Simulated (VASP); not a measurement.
Set up this calculation in VASP 6.6.1, as the native input.

```
Task                   : single point
Functional             : PBE
Potentials or basis    : VASP PAW PBE potentials, release 64 (Ta_pv, Cl, F)
Cutoff                 : 600 eV
k mesh                 : 4 × 4 × 2
Occupations            : gaussian, width 0.15 eV
Spin                   : no spin polarisation
Dipole correction      : no
Further INCAR settings : ALGO = Normal; EDIFF = 1e-06; NBANDS = 24
```

The structure of TaCl2F lies in POSCAR:

```
TaCl2F
1.0
    3.2262029494      0.0000000000      0.0000000000
   -1.6131014747      2.7939737119      0.0000000000
    0.0000000000      0.0000000000      7.4259344097
Ta Cl F
1 2 1
Direct
    0.0000000000      0.0000000000      0.0227877784
    0.6666666667      0.3333333333      0.2524190609
    0.3333333333      0.6666666667      0.7986089426
    0.6666666667      0.3333333333      0.5681842181
```

The cell was generated, and may not be a known phase.

The input as run:

INCAR

```
SYSTEM = TaCl2F
PREC = Accurate ; ENCUT = 600
EDIFF = 1E-6 ; ISMEAR = 0
SIGMA = 0.15 ; LREAL = .False.
LASPH = .True. ; NELM = 120
ALGO = Normal ; ISIF = 2
LWAVE = .False. ; LCHARG = .False.
GGA = PE ; NBANDS = 24
GGA_COMPAT = .False.
```

KPOINTS

```
Automatic mesh
0
Gamma
  4 4 2
  0 0 0
```

Potentials or basis: VASP PAW PBE potentials, release 64 (Ta_pv, Cl, F).

Command:

```sh
$ cat potpaw_PBE.64/Ta_pv/POTCAR potpaw_PBE.64/Cl/POTCAR potpaw_PBE.64/F/POTCAR > POTCAR
$ mpirun -np 1 vasp_std > vasp.out
```

It gave:

```json
{
 "Pressure": "0.0 GPa",
 "Largest force": "0.036 eV/Å",
 "Band gap on the k mesh": "0.10 eV (least direct gap 0.13 eV)"
}
```

Caveat: the k points lie up to 0.56 Å⁻¹ apart; spin-orbit coupling is left out, which moves the levels of the heavy elements.

It took 32 s on 1 thread of Intel(R) Xeon(R) Processor (Emerald Rapids) (shared host), peak memory 0.21 GiB.
